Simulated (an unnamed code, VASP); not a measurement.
# YbTi3: VASP beside the unnamed code

```xyz
4
Lattice="4.7520 0.0000 0.0000 0.0000 4.7520 0.0000 0.0000 0.0000 3.1586" Properties=species:S:1:pos:R:3 pbc="T T T"
Yb    0.0000    0.0000    1.5793
Ti    2.3760    0.0000    1.5793
Ti    0.0000    2.3760    1.5793
Ti    2.3760    2.3760    1.5793
```

Alike in both runs: task single point; functional PBE; k mesh 4 × 4 × 6; occupations gaussian, width 0.1 eV; no spin polarisation.

|  | VASP | unnamed code |
| --- | --- | --- |
| version | VASP 6.6.1 | unnamed code |
| potentials or method | VASP PAW PBE potentials, release 64 (Yb, Ti_sv) | scalar-relativistic, plane waves, PAW |
| plane-wave cutoff (eV) | 520 | 420 |
| valence electrons in the cell | 60 | 60 |

The unnamed code gave:

- gap on the k mesh at the Fermi level (eV): none
- pressure (GPa): 18.6
- traceless stress, the component that is largest in VASP (GPa): -28.34

Task: Which values does VASP return?

Result: gap on the k mesh at the Fermi level (eV): none; pressure (GPa): 19.1; traceless stress, the component that is largest in VASP (GPa): -28.94.

A gap of «none» marks a metal or a gap that the smearing closes.

Spin-orbit coupling is off throughout.

Cost of the runs:

|  | VASP | unnamed code |
| --- | --- | --- |
| wall time | not given | 5.3 s |
| run on | 1 core | 1 thread |
| processor | Intel Xeon Platinum 8259CL (Skylake/Cascade Lake) | Arm Neoverse V1 |
| launch command | `mpirun -np 1 vasp_std > vasp.out` | `dft run input.yaml --threads 1 --pin off --max-ram 2560MiB --backend cpu --events-out ev --progress --plain --runs-dir out` |

Each time is that of a single run on a shared host, so it is rough. A run may also have computed things that aren't shown. The unnamed code was a development build.
